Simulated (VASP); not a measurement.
# CdTe (Imm2) in VASP: notebook

CdTe is run at these levels: PBEsol; tasks: single point.

Program: VASP 6.6.1. These are calculated values, not measurements. Logs are shortened: lines on timing, memory, paths and dates and some standing lists are left out, and cuts for length are marked.

### 1 The cell of the first run

Symmetry: Imm2, No. 44, orthorhombic system. The conventional cell has a = 4.589 Å, b = 4.589 Å, c = 6.490 Å, α = 90.00°, β = 90.00°, γ = 90.00°. Within 3.7 Å of Cd (site symmetry mm2) lie 4 Te at 2.79 to 2.83 Å. Te (site symmetry mm2) has 4 Cd at 2.79 to 2.83 Å within 3.7 Å.

### 2 Single point, PBEsol (atoms displaced along a vibrational mode)

Input file INCAR:

```
ALGO = Normal ; EDIFF = 1E-6
ENCUT = 500 ; GGA = PS
GGA_COMPAT = False ; ISIF = 2
ISMEAR = 0 ; LASPH = True
LCHARG = False ; LREAL = False
LWAVE = False ; NBANDS = 16
NELM = 120 ; PREC = Accurate
SIGMA = 0.05
```

Input file KPOINTS:

```
k-points
0
Gamma
  8 8 8
```

Input file POSCAR:

```
CdTe
1.0
    0.0000000000      3.2448076627      3.2448076627
    3.2448076627      0.0000000000      3.2448076627
    3.2448076627      3.2448076627      0.0000000000
Cd Te
1 1
Direct
   -0.0027120252      0.0027120252     -0.0027120252
    0.7523892602      0.7476107398      0.7523892602
```

Potentials or basis: VASP PAW PBE potentials, release 64 (Cd, Te).

Command:

```
> cat potpaw_PBE.64/Cd/POTCAR potpaw_PBE.64/Te/POTCAR > POTCAR
> mpirun -np 1 vasp_std > vasp.out
```

OUTCAR:

```text
EDIFF = 1E-6
   ENCUT = 500
   GGA = PS
   ISIF = 2
   ISMEAR = 0
   LASPH = True
   LREAL = False
   NELM = 120
   PREC = Accurate

 ion  position               nearest neighbor table
   1  0.997  0.003  0.997-   2 2.79   2 2.79   2 2.83   2 2.83
   2  0.752  0.748  0.752-   1 2.79   1 2.79   1 2.83   1 2.83

  LATTYP: Found a face centered cubic cell.
 ALAT       =     6.4896153254

  Lattice vectors:

 A1 = (   0.0000000000,   3.2448076627,   3.2448076627)
 A2 = (   3.2448076627,   0.0000000000,   3.2448076627)
 A3 = (   3.2448076627,   3.2448076627,   0.0000000000)

Analysis of symmetry for initial positions (statically):
=====================================================================
 Subroutine PRICEL returns:
 Original cell was already a primitive cell.

 Routine SETGRP: Setting up the symmetry group for a
 face centered cubic supercell.

 Subroutine GETGRP returns: Found  4 space group operations
 (whereof  4 operations were pure point group operations)
 out of a pool of 48 trial point group operations.

The static configuration has the point symmetry C_2v.

Analysis of symmetry for dynamics (positions and initial velocities):
=====================================================================
 Subroutine PRICEL returns:
 Original cell was already a primitive cell.

 Routine SETGRP: Setting up the symmetry group for a
 face centered cubic supercell.

 Subroutine GETGRP returns: Found  4 space group operations
 (whereof  4 operations were pure point group operations)
 out of a pool of 48 trial point group operations.

The dynamic configuration has the point symmetry C_2v.

 Subroutine INISYM returns: Found  4 space group operations
 (whereof  4 operations are pure point group operations),
 and found     1 'primitive' translations

----------------------------------------------------------------------------------------

                                     Primitive cell

  volume of cell :      68.3277

  direct lattice vectors                    reciprocal lattice vectors
     0.000000000  3.244807663  3.244807663    -0.154092338  0.154092338  0.154092338
     3.244807663  0.000000000  3.244807663     0.154092338 -0.154092338  0.154092338
     3.244807663  3.244807663  0.000000000     0.154092338  0.154092338 -0.154092338

  length of vectors
     4.588851004  4.588851004  4.588851004     0.266895759  0.266895759  0.266895759

  position of ions in fractional coordinates (direct lattice)
     0.997287975  0.002712025  0.997287975
[... 73 lines left out ...]
   LNONCOLLINEAR =      F non collinear calculations
   LSORBIT =      F    spin-orbit coupling
   LASPH  =      T    aspherical Exc in radial PAW
   ENCUT  =  500.0 eV  36.75 Ry    6.06 a.u.   8.37  8.37  8.37*2*pi/ulx,y,z
   NELM   =    120;   NELMIN=  2; NELMDL= -5     # of ELM steps
   EDIFF  = 0.1E-05   stopping-criterion for ELM
   LREAL  =      F    real-space projection
   EDIFFG = 0.1E-04   stopping-criterion for IOM
   NSW    =      0    number of steps for IOM
   IBRION =     -1    ionic relax: 0-MD 1-quasi-New 2-CG
   NFREE  =      0    steps in history (QN), initial steepest desc. (CG)
   ISIF   =      2    stress and relaxation
   ISYM   =      2    0-nonsym 1-usesym 2-fastsym
   POTIM  = 0.5000    time-step for ionic-motion
   TEBEG  =    0.0;   TEEND  =   0.0 temperature during run
   PSTRESS=    0.0 pullay stress
   NELECT =      18.0000    total number of electrons
   NUPDOWN=      -1.0000    fix difference up-down
   EMIN   =  10.00;   EMAX   =-10.00  energy-range for DOS
   EFERMI =   0.00;   METHOD = LEGACY
   ISMEAR =     0;   SIGMA  =   0.05  broadening in eV -4-tet -1-fermi 0-gaus
   EFERMI_NEDOS =   21; number of points for ismear=-14 and -15
   IALGO  =     38    algorithm
   IMIX   =      4    mixing-type and parameters
     AMIX     =   0.40;   BMIX     =  1.00
     AMIX_MAG =   1.60;   BMIX_MAG =  1.00
  volume/ion in A,a.u.               =      34.16       230.55
  Fermi-wavevector in a.u.,A,eV,Ry     =   1.049462  1.983196 14.985055  1.101370
  Thomas-Fermi vector in A             =   2.184426
   LORBIT       =      0    0 simple, 1 ext, 2 COOP (PROOUT), +10 PAW based schemes
   GGA     = PS    functional components
   LHFCALC =     F    Hartree Fock is set to
   AEXX    =    0.0000 exact exchange contribution
   IVDW    =     0    specifies the selected vdW correction
   LEPSILON=     F    determine dielectric tensor
   LRPA    =     F    only Hartree local field effects (RPA)
 non-spin polarized calculation
 Gauss-broadening in eV      SIGMA  =   0.05
  energy-cutoff  :      500.00
  volume of cell :       68.33
 maximum number of plane-waves:      1759
 NGX is ok and might be reduce to    36
   NGX = 17   NGY = 17   NGZ = 17

 number of electron      17.9999999 magnetization

 Free energy of the ion-electron system (eV)
  ---------------------------------------------------
  ext. energy  EPLUGINS =         0.00000000
  ---------------------------------------------------
  free energy    TOTEN  =        -5.48701463 eV

  energy without entropy =       -5.48701463  energy(sigma->0) =       -5.48701463

 E-fermi :   2.4486     XC(G=0):  -8.7637

 val. band max:        2.2004990497   @ k =   0.0000   0.0000   0.0000
 cond. band min:       2.8262068796   @ k =   0.0000   0.0000   0.0000
 fundamental gap:      0.6257078300
 Fermi energy:         2.4486418932

 k-point     1 :       0.0000    0.0000    0.0000
  band No.  band energies     occupation
      1      -9.0161      2.00000
      2      -6.0826      2.00000
      3      -6.0675      2.00000
      4      -6.0530      2.00000
      5      -5.8058      2.00000
      6      -5.8053      2.00000
[... 433 lines left out ...]
      3      -5.9978      2.00000
      4      -5.8053      2.00000
      5      -5.8008      2.00000
      6      -5.4996      2.00000
[... 8 lines left out ...]
     15      11.0748      0.00000
     16      12.3590      0.00000

 [... further k-points ...]
[... 5 lines left out ...]
  --------------------------------------------------------------------------------------
  -------------------------------------------------------------------------------------
  Total        0.0762104      0.0684653      0.0762104      0.0000000      0.0000000      0.1945927
  in kB        1.7870142      1.6054035      1.7870142      0.0000000      0.0000000      4.5628924
  external PRESSURE =       1.7264773 kB  Pullay stress =       0.0000000 kB

 VOLUME and BASIS-vectors are now :
 -----------------------------------------------------------------------------
  energy-cutoff  :      500.00
  volume of cell :       68.33
      direct lattice vectors                 reciprocal lattice vectors
     0.000000000  3.244807663  3.244807663    -0.154092338  0.154092338  0.154092338
     3.244807663  0.000000000  3.244807663     0.154092338 -0.154092338  0.154092338
     3.244807663  3.244807663  0.000000000     0.154092338  0.154092338 -0.154092338

 POSITION                                       TOTAL-FORCE (eV/Angst)
 -----------------------------------------------------------------------------------
      3.24481      6.47202      3.24481        -0.000000      0.147478     -0.000000
      4.86721      4.88272      4.86721         0.000000     -0.147478      0.000000
 -----------------------------------------------------------------------------------
    total drift:                               -0.000000     -0.000254     -0.000000

  FREE ENERGIE OF THE ION-ELECTRON SYSTEM (eV)
  ---------------------------------------------------
  free  energy   TOTEN  =        -5.4870146343 eV

  energy  without entropy=       -5.4870146343  energy(sigma->0) =       -5.48701463
```

OSZICAR:

```text
N       E                     dE             d eps       ncg     rms          rms(c)
DAV:   1     0.978436282416E+02    0.97844E+02   -0.81431E+03  3088   0.945E+02
DAV:   2    -0.227205861006E+01   -0.10012E+03   -0.95152E+02  3688   0.232E+02
DAV:   3    -0.571062098236E+01   -0.34386E+01   -0.34338E+01  3640   0.450E+01
DAV:   4    -0.574245971303E+01   -0.31839E-01   -0.31838E-01  4688   0.379E+00
DAV:   5    -0.574254926965E+01   -0.89557E-04   -0.89557E-04  3840   0.176E-01    0.541E+00
DAV:   6    -0.550567392475E+01    0.23688E+00   -0.43505E-01  3736   0.828E+00    0.451E+00
DAV:   7    -0.548789752851E+01    0.17776E-01   -0.99440E-02  3720   0.208E+00    0.183E+00
DAV:   8    -0.548699126753E+01    0.90626E-03   -0.99263E-03  3368   0.113E+00    0.474E-01
DAV:   9    -0.548696498170E+01    0.26286E-04   -0.75162E-04  3608   0.295E-01    0.110E-01
DAV:  10    -0.548699360028E+01   -0.28619E-04   -0.10423E-04  3776   0.944E-02    0.536E-02
DAV:  11    -0.548701658726E+01   -0.22987E-04   -0.45293E-05  3456   0.395E-02    0.369E-02
DAV:  12    -0.548701477680E+01    0.18105E-05   -0.35969E-06  3664   0.131E-02    0.194E-02
DAV:  13    -0.548701463434E+01    0.14246E-06   -0.47007E-07  2720   0.341E-03
   1 F= -.54870146E+01 E0= -.54870146E+01  d E =-.111380E-14
```

stdout:

```text
POSCAR found type information on POSCAR CdTe
 POSCAR found :  2 types and       2 ions
 scaLAPACK will be used
 -----------------------------------------------------------------------------
|                                                                             |
|                                                                             |
|     You enforced a specific xc type in the INCAR file but a different       |
|     I HOPE YOU KNOW WHAT YOU ARE DOING!                                     |
|                                                                             |
 -----------------------------------------------------------------------------

 LDA part: xc-table for (Slater+PW92), standard interpolation
 POSCAR, INCAR and KPOINTS ok, starting setup
 FFT: planning ... GRIDC
 FFT: planning ... GRID_SOFT
 FFT: planning ... GRID
 WAVECAR not read
 entering main loop
```

Wall time 33 s (1 thread of Intel Xeon 6975P-C (Granite Rapids), shared host); peak memory 0.27 GiB.

What came out:

```
Free energy            : -5.4870 eV
Pressure               : 0.2 GPa
Largest force          : 0.147 eV/Å
Band gap on the k mesh : 0.63 eV
```

Forces in eV/Å, atoms in the order of the input:
```
Cd   0.000  0.147  0.000
Te   0.000 -0.147  0.000
```

Stress tensor (GPa, compression positive):
```
0.18 0.00 0.46
0.00 0.16 0.00
0.46 0.00 0.18
```

Levels at points of the mesh, in eV from the valence-band top:
| k point | band 5 | band 6 | band 7 | band 8 | band 9 | band 10 | band 11 | band 12 | band 13 | band 14 |
| --- | --- | --- | --- | --- | --- | --- | --- | --- | --- | --- |
| (0.00, 0.00, 0.00) | -8.01 | -8.01 | -0.05 | -0.03 | 0.00 | 0.63 | 4.50 | 4.52 | 4.55 | 7.27 |
| (0.50, 0.00, 0.00) | -7.99 | -7.66 | -4.44 | -0.83 | -0.76 | 1.68 | 5.03 | 5.15 | 6.89 | 8.49 |
| (0.00, 0.50, 0.00) | -8.00 | -7.67 | -4.51 | -0.84 | -0.77 | 1.73 | 5.06 | 5.18 | 6.92 | 8.47 |
| (0.50, 0.50, 0.00) | -7.98 | -7.53 | -4.36 | -1.90 | -1.90 | 2.47 | 2.57 | 8.68 | 9.03 | 9.03 |
| (0.50, 0.00, 0.50) | -7.98 | -7.53 | -4.35 | -1.91 | -1.88 | 2.45 | 2.60 | 8.67 | 8.98 | 9.07 |

Caveat: the cell differs from its parent crystal (atoms displaced along a vibrational mode); the PAW data sets were made with another functional, which shifts forces and pressure a little; spin-orbit coupling is left out, which moves the levels of the heavy elements.

### 3 Single point, PBEsol (atoms displaced along a vibrational mode)

Input file INCAR:

```
PREC = Accurate
ENCUT = 500
EDIFF = 1E-6
ISMEAR = 0
SIGMA = 0.05
LREAL = False
LASPH = True
NELM = 120
ALGO = Normal
ISIF = 2
LWAVE = False
LCHARG = True
GGA = PS
LELF = True
LVHAR = True
NBANDS = 16
GGA_COMPAT = False
```

Input file KPOINTS:

```
regular mesh
0
Gamma
  8 8 8
```

Input file POSCAR:

```
CdTe
1.0
    0.0000000000      3.2448076627      3.2448076627
    3.2448076627      0.0000000000      3.2448076627
    3.2448076627      3.2448076627      0.0000000000
Cd Te
1 1
Direct
   -0.0081360755      0.0081360755     -0.0081360755
    0.7571677805      0.7428322195      0.7571677805
```

Potentials or basis: VASP PAW PBE potentials, release 64 (Cd, Te).

Command:

```
> cat potpaw_PBE.64/Cd/POTCAR potpaw_PBE.64/Te/POTCAR > POTCAR
> mpirun -np 1 vasp_std > vasp.out
```

It took 34 s on 1 thread of Intel Xeon 6975P-C (Granite Rapids), shared host; peak memory 0.27 GiB.

Results (log left out):

* Free energy: -5.4675 eV
* Pressure: 0.3 GPa
* Largest force: 0.441 eV/Å
* Band gap on the k mesh: 0.59 eV

Forces on the atoms (eV/Å):
```
Cd   0.000  0.441  0.000
Te   0.000 -0.441  0.000
```

Stress tensor (GPa, compression positive):
```
0.36 0.00 1.37
0.00 0.20 0.00
1.37 0.00 0.36
```

Levels at points of the mesh, in eV from the valence-band top:
| k point | band 5 | band 6 | band 7 | band 8 | band 9 | band 10 | band 11 | band 12 | band 13 | band 14 |
| --- | --- | --- | --- | --- | --- | --- | --- | --- | --- | --- |
| (0.00, 0.00, 0.00) | -8.06 | -8.06 | -0.16 | -0.06 | 0.00 | 0.59 | 4.43 | 4.48 | 4.57 | 7.22 |
| (0.50, 0.00, 0.00) | -8.04 | -7.70 | -4.41 | -0.94 | -0.72 | 1.58 | 4.84 | 5.20 | 6.81 | 8.45 |
| (0.00, 0.50, 0.00) | -8.05 | -7.72 | -4.63 | -0.96 | -0.76 | 1.75 | 4.93 | 5.29 | 6.91 | 8.40 |
| (0.50, 0.50, 0.00) | -8.03 | -7.58 | -4.41 | -1.94 | -1.93 | 2.42 | 2.53 | 8.63 | 8.98 | 9.00 |
| (0.50, 0.00, 0.50) | -8.03 | -7.58 | -4.38 | -1.99 | -1.90 | 2.31 | 2.65 | 8.62 | 8.85 | 9.13 |

Caveat: the cell differs from its parent crystal (atoms displaced along a vibrational mode); the PAW data sets were made with another functional, which shifts forces and pressure a little; spin-orbit coupling is left out, which moves the levels of the heavy elements.
